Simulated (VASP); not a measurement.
Input of a VASP 6.6.1 run:

INCAR

```
SYSTEM = HfO2
PREC = Accurate
ENCUT = 600
EDIFF = 1E-6
ISMEAR = -1
SIGMA = 0.03
LREAL = .False.
LASPH = .True.
NELM = 120
ALGO = Normal
ISIF = 2
LWAVE = .False.
LCHARG = .False.
GGA = CA
NBANDS = 18
GGA_COMPAT = .False.
```

Contents of KPOINTS:

```
Automatic mesh
0
Gamma
  8 8 8
  0 0 0
```

POSCAR

```
HfO2
1.0
    0.0000000000      2.5575000000      2.5575000000
    2.5575000000      0.0000000000      2.5575000000
    2.5575000000      2.5575000000      0.0000000000
Hf O
1 2
Direct
   -0.0450000000      0.0150000000      0.0150000000
    0.2950000000      0.2350000000      0.2350000000
    0.7500000000      0.7500000000      0.7500000000
```

Potentials or basis: VASP PAW LDA potentials, release 64 (Hf_pv, O).

Run with:

```console
$ cat potpaw_LDA.64/Hf_pv/POTCAR potpaw_LDA.64/O/POTCAR > POTCAR
$ mpirun -np 1 vasp_std > vasp.out
```

What does it give for the pressure?

-13.1 GPa.

Estimate the largest force.

2.669 eV/Å.

What does it give for the band gap on the k mesh?

3.68 eV.

Stress tensor (GPa, compression positive):
```
-13.06  -4.85  -4.85
 -4.85 -13.06   4.85
 -4.85   4.85 -13.06
```

Caveat: the cell differs from its parent crystal (shortest bond scaled by 0.88); the cell stands under tension; spin-orbit coupling is left out, which moves the levels of the heavy elements; forces of over 1 eV/Å act on the atoms, so gaps and moduli don't describe the material at rest. A k mesh can miss the band edges.

The LDA single point behind this (3 atoms in its input) needed 59 s of wall time on one MPI rank of Intel Xeon 8481C. The host was shared with other jobs.
